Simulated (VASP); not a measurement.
# Ti in VASP: single point with PBE

Aim: the single point of Ti with PBE.

Everything below comes from runs of VASP 6.6.1. Logs are shortened: lines on timing, memory, paths and dates and some standing lists are left out, and cuts for length are marked.

## 1. The cell of the first run

The cell holds a slab with vacuum, 5 atoms: a = 2.938 Å, b = 2.938 Å, c = 23.301 Å, α = 90.00°, β = 90.00°, γ = 120.00°.

## 2. Single point, PBE, collinear spin

Input file INCAR:

```
SYSTEM = Ti
ALGO = Normal
DIPOL = 0.5 0.5 0.500
EDIFF = 1E-6
ENCUT = 400
GGA = PE
GGA_COMPAT = .FALSE.
IDIPOL = 3
ISIF = 2
ISMEAR = 0
ISPIN = 2
LASPH = .TRUE.
LCHARG = .TRUE.
LDIPOL = .TRUE.
LELF = .TRUE.
LMAXMIX = 4
LORBIT = 11
LREAL = .FALSE.
LVACPOTAV = .TRUE.
LVHAR = .TRUE.
LWAVE = .FALSE.
MAGMOM = 2 2 1 1 1
NBANDS = 42
NELM = 200
NELMDL = -8
PREC = Accurate
SIGMA = 0.1
```

Input file KPOINTS:

```
k-points
0
G
  12 12 1
  0 0 0
```

Input file POSCAR:

```
Ti
1.0
    2.9381632086      0.0000000000      0.0000000000
   -1.4690816043      2.5445239791      0.0000000000
    0.0000000000      0.0000000000     23.3009308370
Ti
5
Direct
    0.6666666667      0.3333333333      0.3004171829
    0.3333333333      0.6666666667      0.4002085914
    0.6666666667      0.3333333333      0.5006527153
    0.3333333333      0.6666666667      0.6034140773
    0.6666666667      0.3333333333      0.6957536130
```

Potentials or basis: VASP PAW PBE potentials, release 64 (Ti_sv).

The run is started by

```
$ cat potpaw_PBE.64/Ti_sv/POTCAR > POTCAR
$ mpirun -np 1 vasp_std > vasp.out
```

OUTCAR:

```text
SYSTEM = Ti
   EDIFF = 1E-6
   ENCUT = 400
   GGA = PE
   ISIF = 2
   ISMEAR = 0
   ISPIN = 2
   LASPH = .TRUE.
   LORBIT = 11
   LREAL = .FALSE.
   NELM = 200
   NELMDL = -8
   PREC = Accurate

 ion  position               nearest neighbor table
   1  0.667  0.333  0.300-   2 2.88   2 2.88   2 2.88
   2  0.333  0.667  0.400-   1 2.88   1 2.88   1 2.88   3 2.89   3 2.89   3 2.89
   3  0.667  0.333  0.501-   2 2.89   2 2.89   2 2.89
   4  0.333  0.667  0.603-   5 2.74   5 2.74   5 2.74
   5  0.667  0.333  0.696-   4 2.74   4 2.74   4 2.74

  LATTYP: Found a hexagonal cell.
 ALAT       =     2.9381632086
 C/A-ratio  =     7.9304412937

  Lattice vectors:

 A1 = (   2.9381632086,   0.0000000000,   0.0000000000)
 A2 = (  -1.4690816043,   2.5445239791,   0.0000000000)
 A3 = (   0.0000000000,   0.0000000000,  23.3009308370)

Analysis of symmetry for initial positions (statically):
=====================================================================
 Subroutine PRICEL returns:
 Original cell was already a primitive cell.

 Routine SETGRP: Setting up the symmetry group for a
 hexagonal supercell.

 Subroutine GETGRP returns: Found  6 space group operations
 (whereof  6 operations were pure point group operations)
 out of a pool of 24 trial point group operations.

The static configuration has the point symmetry C_3v.

Analysis of symmetry for dynamics (positions and initial velocities):
=====================================================================
 Subroutine PRICEL returns:
 Original cell was already a primitive cell.

 Routine SETGRP: Setting up the symmetry group for a
 hexagonal supercell.

 Subroutine GETGRP returns: Found  6 space group operations
 (whereof  6 operations were pure point group operations)
 out of a pool of 24 trial point group operations.

The dynamic configuration has the point symmetry C_3v.

Analysis of structural, dynamic, and magnetic symmetry:
=====================================================================
 Subroutine PRICEL returns:
 Original cell was already a primitive cell.

 Routine SETGRP: Setting up the symmetry group for a
 hexagonal supercell.

 Subroutine GETGRP returns: Found  6 space group operations
 (whereof  6 operations were pure point group operations)
 out of a pool of 24 trial point group operations.

The overall configuration has the point symmetry C_3v.

 Subroutine INISYM returns: Found  6 space group operations
 (whereof  6 operations are pure point group operations),
 and found     1 'primitive' translations

----------------------------------------------------------------------------------------

                                     Primitive cell

  volume of cell :     174.2030

  direct lattice vectors                    reciprocal lattice vectors
     2.938163209  0.000000000  0.000000000     0.340348690  0.196500408  0.000000000
    -1.469081604  2.544523979  0.000000000     0.000000000  0.393000816  0.000000000
     0.000000000  0.000000000 23.300930837     0.000000000  0.000000000  0.042916740

  length of vectors
     2.938163209  2.938163209 23.300930837     0.393000816  0.393000816  0.042916740

  position of ions in fractional coordinates (direct lattice)
     0.666666667  0.333333333  0.300417183
     0.333333333  0.666666667  0.400208591
     0.666666667  0.333333333  0.500652715
     0.333333333  0.666666667  0.603414077
     0.666666667  0.333333333  0.695753613

  ion indices of the primitive-cell ions
   primitive index   ion index
                 1           1
                 2           2
                 3           3
                 4           4
                 5           5

----------------------------------------------------------------------------------------

 KPOINTS: k-points

Automatic generation of k-mesh.
[... 22 lines left out ...]
            Coordinates               Weight
  0.000000  0.000000  0.000000      1.000000
  0.083333  0.000000  0.000000      6.000000
  0.166667  0.000000  0.000000      6.000000
  0.250000  0.000000  0.000000      6.000000
  0.333333  0.000000  0.000000      6.000000
  0.416667  0.000000  0.000000      6.000000
[... 11 lines left out ...]
  0.333333  0.250000  0.000000     12.000000
  0.333333  0.333333  0.000000      2.000000
   k-points           NKPTS =     19   k-points in BZ     NKDIM =     19   number of bands    NBANDS=     42
   number of dos      NEDOS =    301   number of ions     NIONS =      5
   total plane-waves  NPLWV =  64000
   dimension x,y,z NGX =    20 NGY =   20 NGZ =  160
   dimension x,y,z NGXF=    40 NGYF=   40 NGZF=  320
   ions per type =               5
   NGX,Y,Z   is equivalent  to a cutoff of  11.32, 11.32, 11.42 a.u.
   NGXF,Y,Z  is equivalent  to a cutoff of  22.63, 22.63, 22.83 a.u.
 SYSTEM =  Ti
   PREC   = accura    normal or accurate (medium, high low for compatibility)
   ISTART =      0    job   : 0-new  1-cont  2-samecut
   ICHARG =      2    charge: 1-file 2-atom 10-const
   ISPIN  =      2    spin polarized calculation?
   LNONCOLLINEAR =      F non collinear calculations
   LSORBIT =      F    spin-orbit coupling
   LASPH  =      T    aspherical Exc in radial PAW
   ENCUT  =  400.0 eV  29.40 Ry    5.42 a.u.   4.79  4.79 38.00*2*pi/ulx,y,z
   NELM   =    200;   NELMIN=  2; NELMDL= -8     # of ELM steps
   EDIFF  = 0.1E-05   stopping-criterion for ELM
   LREAL  =      F    real-space projection
   EDIFFG = 0.1E-04   stopping-criterion for IOM
   NSW    =      0    number of steps for IOM
   IBRION =     -1    ionic relax: 0-MD 1-quasi-New 2-CG
   NFREE  =      0    steps in history (QN), initial steepest desc. (CG)
   ISIF   =      2    stress and relaxation
   ISYM   =      2    0-nonsym 1-usesym 2-fastsym
   POTIM  = 0.5000    time-step for ionic-motion
   TEBEG  =    0.0;   TEEND  =   0.0 temperature during run
   PSTRESS=    0.0 pullay stress
   NELECT =      60.0000    total number of electrons
   NUPDOWN=      -1.0000    fix difference up-down
   EMIN   =  10.00;   EMAX   =-10.00  energy-range for DOS
   EFERMI =   0.00;   METHOD = LEGACY
   ISMEAR =     0;   SIGMA  =   0.10  broadening in eV -4-tet -1-fermi 0-gaus
   EFERMI_NEDOS =   21; number of points for ismear=-14 and -15
   IALGO  =     38    algorithm
   IMIX   =      4    mixing-type and parameters
     AMIX     =   0.40;   BMIX     =  1.00
     AMIX_MAG =   1.60;   BMIX_MAG =  1.00
  volume/ion in A,a.u.               =      34.84       235.12
  Fermi-wavevector in a.u.,A,eV,Ry     =   1.147555  2.168564 17.917260  1.316881
  Thomas-Fermi vector in A             =   2.284234
   LORBIT       =     11    0 simple, 1 ext, 2 COOP (PROOUT), +10 PAW based schemes
   GGA     = PE    functional components
   LHFCALC =     F    Hartree Fock is set to
   AEXX    =    0.0000 exact exchange contribution
   IVDW    =     0    specifies the selected vdW correction
   LEPSILON=     F    determine dielectric tensor
   LRPA    =     F    only Hartree local field effects (RPA)
 spin polarized calculation
 Gauss-broadening in eV      SIGMA  =   0.10
  energy-cutoff  :      400.00
  volume of cell :      174.20
 maximum number of plane-waves:      3200
 NGX is ok and might be reduce to    20

 dipolmoment           0.000000      0.000000     -0.230508 electrons x Angstroem

 number of electron      60.0000000 magnetization       1.3925994

 dipolmoment           0.000000      0.000000      0.004211 electrons x Angstroem

 Free energy of the ion-electron system (eV)
  ---------------------------------------------------
  ext. energy  EPLUGINS =         0.00000000
  ---------------------------------------------------
  free energy    TOTEN  =       -37.29503149 eV

  energy without entropy =      -37.26038966  energy(sigma->0) =      -37.27771058

 E-fermi :   2.1538     XC(G=0):  -6.5623

 val. band max:        2.1517563816   @ k =   0.0833   0.0000   0.0000
 cond. band min:       2.1571893941   @ k =   0.4167   0.1667   0.0000
 fundamental gap:      0.0054330124
 Fermi energy:         2.1538324771

 spin component 1

 k-point     1 :       0.0000    0.0000    0.0000
  band No.  band energies     occupation
      1     -55.0172      1.00000
      2     -54.8451      1.00000
      3     -54.6479      1.00000
      4     -54.5709      1.00000
      5     -54.5048      1.00000
      6     -31.4289      1.00000
[... 844 lines left out ...]
     41       4.7342      0.00000
     42       5.0519      0.00000
 Fermi energy:         2.1538324771

 spin component 2

 k-point     1 :       0.0000    0.0000    0.0000
  band No.  band energies     occupation
      1     -54.6698      1.00000
      2     -54.6345      1.00000
      3     -54.5867      1.00000
      4     -54.5057      1.00000
      5     -54.4716      1.00000
      6     -31.2215      1.00000
[... 844 lines left out ...]
     41       4.9123      0.00000
     42       5.1592      0.00000

------------------------ aborting loop because EDIFF is reached ----------------------------------------

  FORCE on cell =-STRESS in cart. coord.  units (eV):
  Direction    XX          YY          ZZ          XY          YZ          ZX
  --------------------------------------------------------------------------------------
  -------------------------------------------------------------------------------------
  Total       -1.4621219     -1.4621219     -1.4317851      0.0000000      0.0000000      0.0000000
  in kB      -13.4474034    -13.4474034    -13.1683900      0.0000000      0.0000000      0.0000000
  external PRESSURE =     -13.3543989 kB  Pullay stress =       0.0000000 kB

 VOLUME and BASIS-vectors are now :
 -----------------------------------------------------------------------------
  energy-cutoff  :      400.00
  volume of cell :      174.20
      direct lattice vectors                 reciprocal lattice vectors
     2.938163209  0.000000000  0.000000000     0.340348690  0.196500408  0.000000000
    -1.469081604  2.544523979  0.000000000     0.000000000  0.393000816  0.000000000
     0.000000000  0.000000000 23.300930837     0.000000000  0.000000000  0.042916740

 POSITION                                       TOTAL-FORCE (eV/Angst)
 -----------------------------------------------------------------------------------
      1.46908      0.84817      7.00000        -0.000000     -0.000000      0.439643
     -0.00000      1.69635      9.32523         0.000000      0.000000     -0.408255
      1.46908      0.84817     11.66567         0.000000     -0.000000     -0.019617
     -0.00000      1.69635     14.06011        -0.000000      0.000000     -0.090991
      1.46908      0.84817     16.21171         0.000000     -0.000000      0.079221
 -----------------------------------------------------------------------------------
    total drift:                               -0.000001     -0.000000     -0.002502

  FREE ENERGIE OF THE ION-ELECTRON SYSTEM (eV)
  ---------------------------------------------------
  free  energy   TOTEN  =       -37.2950314923 eV

  energy  without entropy=      -37.2603896584  energy(sigma->0) =      -37.27771058

 vacuum level on the upper side and lower side of the slab         6.463         6.356

 total charge

# of ion       s       p       d       tot
------------------------------------------
    1        2.243   6.071   1.880  10.194
    2        2.244   6.122   1.871  10.237
    3        2.244   6.117   1.873  10.233
    4        2.251   6.129   1.897  10.277
    5        2.258   6.073   1.914  10.245
--------------------------------------------------
tot         11.239  30.512   9.435  51.186

 magnetization (x)

# of ion       s       p       d       tot
------------------------------------------
    1        0.012   0.045   0.532   0.589
    2       -0.001  -0.001  -0.055  -0.057
    3        0.000   0.000   0.018   0.019
    4       -0.001  -0.002  -0.055  -0.058
    5        0.005   0.026   0.268   0.299
--------------------------------------------------
tot          0.016   0.068   0.709   0.793
```

Wall time 12 min (1 thread of Oxide Virtual Turin-like, shared host); peak memory 0.32 GiB.

What came out:

```yaml
Free_energy: -37.2950 eV
Largest_force: 0.440 eV/Å
Net_moment: 1.39 μB per cell
Site_moments: Ti +0.59, -0.06, +0.02, +0.30 (each value once) μB
Valence_electrons_inside_the_program's_atomic_spheres: Ti 10.19, 10.24, 10.23, 10.28 (each value once)
```

Forces in eV/Å, atoms in the order of the input:
```
Ti   0.000  0.000  0.440
Ti   0.000  0.000 -0.408
Ti   0.000  0.000 -0.020
Ti   0.000  0.000 -0.091
Ti   0.000  0.000  0.079
```
